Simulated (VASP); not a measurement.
## P: relaxation of cell and atoms with PBE

The system is P.

```xyz
2
Lattice="1.7419 1.0057 3.1095 -1.7419 1.0057 3.1095 0.0000 -2.0114 3.1095" Properties=species:S:1:pos:R:3 pbc="T T T"
P     0.0000    0.0000    2.1253
P     0.0000    0.0000    7.2033
```

- Program: VASP 6.6.1
- Task: relaxation of cell and atoms
- Functional: PBE
- Potentials or basis: VASP PAW PBE potentials, release 64 (P)
- Cutoff: 600 eV
- k mesh: 18 × 18 × 18
- Occupations: gaussian, width 0.1 eV
- Spin: no spin polarisation
- Dipole correction: no
- Further INCAR settings: ALGO = Normal; EDIFF = 1e-07; IBRION = 2; EDIFFG = -0.01; NSW = 100; ISIF = 3

- Relaxed volume: 16.11 Å³/atom
- Relaxed cell: a = 3.675 Å, b = 3.675 Å, c = 3.675 Å, α = 56.46°, β = 56.46°, γ = 56.46°
- Space group after relaxing (to 0.1 Å): R-3m (No. 166)
- Energy gained by relaxing: 0.6 meV/atom
- Ionic steps: 7
- Pressure after relaxing: 0.0 GPa
- Band gap on the k mesh: zero (bands 5 and 6 overlap by 0.78 eV)

Step by step:
| step | energy change (eV) | largest force (eV/Å) | pressure (GPa) | volume (Å³) |
| --- | --- | --- | --- | --- |
| 1 | 0.0000 | 0.0665 | -0.36 | 32.68 |
| 2 | -0.0006 | 0.0455 | -0.09 | 32.51 |
| 3 | -0.0007 | 0.0304 | 0.13 | 32.37 |
| 4 | -0.0009 | 0.0150 | -0.13 | 32.38 |
| 5 | -0.0009 | 0.0172 | -0.14 | 32.38 |
| 6 | -0.0011 | 0.0100 | -0.07 | 32.31 |
| 7 | -0.0011 | 0.0018 | 0.00 | 32.23 |

Final structure:
```cif
data_structure
_symmetry_space_group_name_H-M 'P 1'
_symmetry_Int_Tables_number 1
_cell_length_a 3.6750
_cell_length_b 3.6750
_cell_length_c 3.6750
_cell_angle_alpha 56.464
_cell_angle_beta 56.464
_cell_angle_gamma 56.464
_cell_volume 32.23
loop_
_atom_site_label
_atom_site_type_symbol
_atom_site_fract_x
_atom_site_fract_y
_atom_site_fract_z
_atom_site_occupancy
P1 P 0.22898 0.22898 0.22898 1
P2 P 0.77102 0.77102 0.77102 1
```

Levels at points of the mesh, in eV from the Fermi level:
| k point | band 3 | band 4 | band 5 | band 6 | band 7 | band 8 |
| --- | --- | --- | --- | --- | --- | --- |
| (0.00, 0.00, 0.00) | -2.99 | -2.88 | -2.88 | 1.53 | 2.78 | 2.78 |
| (0.50, 0.00, 0.00) | -3.66 | -3.16 | -0.74 | -0.12 | 0.32 | 0.33 |
| (0.50, 0.50, 0.00) | -6.93 | -5.43 | -5.37 | 0.20 | 6.22 | 7.39 |
| (0.50, 0.50, 0.50) | -2.76 | -2.76 | -0.31 | -0.31 | 0.04 | 2.13 |

It took 19 min on 1 thread of Intel Xeon 8259CL, on a shared host, peak memory 0.32 GiB.
